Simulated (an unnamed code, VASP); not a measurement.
## C: VASP beside the unnamed code

```
C
1.0
     2.50984    0.00000    0.00000
    -1.25492    2.17359    0.00000
     0.00000    0.00000    8.28025
C
8
Direct
  0.00000 0.00000 0.00081
  0.33333 0.66667 0.24925
  0.00000 0.00000 0.50081
  0.66667 0.33333 0.74925
  0.00000 0.00000 0.18669
  0.33333 0.66667 0.43825
  0.00000 0.00000 0.68669
  0.66667 0.33333 0.93825
```

Alike in both runs: task single point; functional LDA; k mesh 12 × 12 × 4; no spin polarisation.

|  | VASP | unnamed code |
| --- | --- | --- |
| version | VASP 6.6.1 | unnamed code |
| potentials or method | VASP PAW LDA potentials, release 64 (C) | plane waves, PAW |
| plane-wave cutoff (eV) | 520 | 420 |
| occupations | gaussian, width 0.01 eV | fixed |
| valence electrons in the cell | 32 | 32 |

|  | VASP | unnamed code | unnamed code less VASP |
| --- | --- | --- | --- |
| gap on the k mesh at the Fermi level (eV) | 4.52 | 4.53 | +0.006 |
| pressure (GPa) | -9.2 | -10.7 | -1.49 |

LDA's correlation is that of Perdew and Zunger in VASP and of Perdew and Wang (1992) in the unnamed code.

Cost of the runs:

|  | VASP | unnamed code |
| --- | --- | --- |
| wall time | not given | 1.3 s |
| run on | 1 core | 4 threads |
| processor | Intel Xeon Platinum 8259CL (Skylake/Cascade Lake) | Arm Neoverse V1 |
| launch command | `mpirun -np 1 vasp_std > vasp.out` | `dft run input.yaml --threads 4 --pin off --max-ram 7372MiB --backend cpu --events-out ev --progress --plain --runs-dir out` |

Each time is that of a single run on a host shared with other jobs, which can slow it. A time includes anything else that the run computed. The unnamed code was a development build. These times show the scale of the cost.
